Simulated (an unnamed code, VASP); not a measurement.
One calculation of Ba2CaNi6Ir, two programs

INCAR

```
ALGO = Normal
EDIFF = 1E-6
ENCUT = 690
GGA = PE
GGA_COMPAT = False
ISIF = 2
ISMEAR = -1
LASPH = True
LCHARG = False
LREAL = False
LWAVE = False
NBANDS = 88
NELM = 120
PREC = Accurate
SIGMA = 0.1
```

The input KPOINTS:

```
k-points
0
Gamma
  4 4 4
```

Contents of POSCAR:

```
Ba2CaNi6Ir
1.0
    0.0000000000      4.3630990000      4.3630990000
    4.3630990000      0.0000000000      4.3630990000
    4.3630990000      4.3630990000      0.0000000000
Ir Ni Ba Ca
1 6 2 1
Direct
    0.5000000000      0.5000000000      0.5000000000
    0.7326000000      0.2674000000      0.2674000000
    0.2674000000      0.7326000000      0.2674000000
    0.2674000000      0.7326000000      0.7326000000
    0.7326000000      0.2674000000      0.7326000000
    0.2674000000      0.2674000000      0.7326000000
    0.7326000000      0.7326000000      0.2674000000
    0.2500000000      0.2500000000      0.2500000000
    0.7500000000      0.7500000000      0.7500000000
    0.0000000000      0.0000000000      0.0000000000
```

Input for the unnamed code:

```yaml
crystal:
  lattice:
    - [0.0, 4.363099, 4.363099]
    - [4.363099, 0.0, 4.363099]
    - [4.363099, 4.363099, 0.0]
  atoms:
    - { symbol: Ir, position: [0.5, 0.5, 0.5] }
    - { symbol: Ni, position: [0.7326, 0.2674, 0.2674] }
    - { symbol: Ni, position: [0.2674, 0.7326, 0.2674] }
    - { symbol: Ni, position: [0.2674, 0.7326, 0.7326] }
    - { symbol: Ni, position: [0.7326, 0.2674, 0.7326] }
    - { symbol: Ni, position: [0.2674, 0.2674, 0.7326] }
    - { symbol: Ni, position: [0.7326, 0.7326, 0.2674] }
    - { symbol: Ba, position: [0.25, 0.25, 0.25] }
    - { symbol: Ba, position: [0.75, 0.75, 0.75] }
    - { symbol: Ca, position: [0.0, 0.0, 0.0] }
  symmetry: { tolerance: 0.0003 }
kpoints:
  mp_grid: { grid: [4, 4, 4], shift: [0, 0, 0] }
magnetization:
  spin_polarized: false
scf:
  occupations: { method: fermi_dirac }
hamiltonian:
  pseudopotentials: { kind: paw }
  xc: pbe
basis:
  ecutwfc: 420
output:
  forces: true
  stress: true
  eigenvalues: true
```

Alike in both runs: task single point; functional PBE; k mesh 4 × 4 × 4; no spin polarisation.

|  | VASP | unnamed code |
| --- | --- | --- |
| version | VASP 6.6.1 | unnamed code |
| potentials or method | VASP PAW PBE potentials, release 64 (Ir_sv_GW, Ni_sv_GW, Ba_sv, Ca_sv) | PAW plane waves |
| plane-wave cutoff (eV) | 690 | 420 |
| occupations | fermi-dirac, width 0.1 eV | fermi-dirac |
| valence electrons in the cell | 155 | 155 |

The unnamed code gave:

- gap on the k mesh at the Fermi level (eV): none
- rms of the force components (eV/Å): 2.632

Problem. What did VASP give for the same quantities?

Solution. gap on the k mesh at the Fermi level (eV): none; rms of the force components (eV/Å): 2.625.

Atom by atom the forces differ by 0.006 eV/Å (rms over components). A gap of «none» marks a metal or a gap that the smearing closes.

Neither program's run includes spin-orbit coupling.
